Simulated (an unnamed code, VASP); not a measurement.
**Two plane-wave programs on Li2SnHgTe4**

File INCAR:

```
  PREC = Accurate
  ENCUT = 520
  EDIFF = 1E-6
  ISMEAR = 0
  SIGMA = 0.01
  LREAL = False
  LASPH = True
  NELM = 60
  ALGO = Normal
  ISIF = 2
  LWAVE = False
  LCHARG = False
  GGA = PE
  NBANDS = 38
```

Contents of KPOINTS:

```
Automatic mesh
0
Gamma
  4 4 4
```

The input POSCAR:

```
Li2SnHgTe4
1.0
   -3.1919500184      3.1919500184      6.2880363156
    3.1919500184     -3.1919500184      6.2880363156
    3.1919500184      3.1919500184     -6.2880363156
Li Hg Sn Te
2 1 1 4
Direct
    0.0000000000      0.0000000000      0.0000000000
    0.7500000000      0.2500000000      0.5000000000
    0.2500000000      0.7500000000      0.5000000000
    0.5000000000      0.5000000000      0.0000000000
    0.1179659189      0.6171972841      0.9845146434
    0.3828027159      0.3673173594      0.5007686348
    0.6326826406      0.1334512754      0.0154853566
    0.8665487246      0.8820340811      0.4992313652
```

Input for the unnamed code:

```yaml
crystal:
  lattice:
    - [-3.1919500184, 3.1919500184, 6.2880363156]
    - [3.1919500184, -3.1919500184, 6.2880363156]
    - [3.1919500184, 3.1919500184, -6.2880363156]
  atoms:
    - { symbol: Li, position: [0.0, 0.0, 0.0] }
    - { symbol: Li, position: [0.75, 0.25, 0.5] }
    - { symbol: Hg, position: [0.25, 0.75, 0.5] }
    - { symbol: Sn, position: [0.5, 0.5, 0.0] }
    - { symbol: Te, position: [0.1179659189, 0.6171972841, 0.9845146434] }
    - { symbol: Te, position: [0.3828027159, 0.3673173594, 0.5007686348] }
    - { symbol: Te, position: [0.6326826406, 0.1334512754, 0.0154853566] }
    - { symbol: Te, position: [0.8665487246, 0.8820340811, 0.4992313652] }
kpoints:
  mp_grid: { grid: [4, 4, 4] }
hamiltonian:
  xc: pbe
scf:
  occupations: { method: fixed }
  n_extra_bands: 6
output:
  forces: true
  stress: true
  eigenvalues: true
```

Alike in both runs: task single point; functional PBE; k mesh 4 × 4 × 4; no spin polarisation.

|  | VASP | unnamed code |
| --- | --- | --- |
| version | VASP 6.6.1 | unnamed code |
| potentials or method | VASP PAW PBE potentials, release 64 (Li_sv, Hg, Sn_d, Te) | plane waves, PAW |
| plane-wave cutoff (eV) | 520 | 420 |
| occupations | gaussian, width 0.01 eV | fixed |
| valence electrons in the cell | 56 | 104 |

|  | VASP | unnamed code | unnamed code less VASP |
| --- | --- | --- | --- |
| gap on the k mesh at the Fermi level (eV) | 1.10 | 1.10 | +0.001 |
| rms of the force components (eV/Å) | 0.125 | 0.123 | -0.0028 |

Atom by atom the forces differ by 0.004 eV/Å (rms over components). VASP's potentials hold 56 valence electrons a cell and the unnamed code's 104, so a difference there can come from the potentials and not from the codes.

Spin-orbit coupling is off throughout. Noted on VASP's run: the cutoff is under 1.25 times that of the potentials, so the pressure is a little rough.

How long it took:

|  | unnamed code | VASP |
| --- | --- | --- |
| wall time | 8.2 s | not given |
| run on | 2 threads | 1 core |
| processor | Arm Neoverse V2 | Intel Xeon Platinum 8488C (Sapphire Rapids) |
| launch command | `dft run input.yaml --threads 2 --pin off --max-ram 3686MiB --backend cpu --events-out ev --progress --plain --runs-dir out` | `mpirun -np 1 vasp_std > vasp.out` |

Each run was timed once on a shared host, so it is rough. A time includes anything else that the run computed. The unnamed code was a development build.
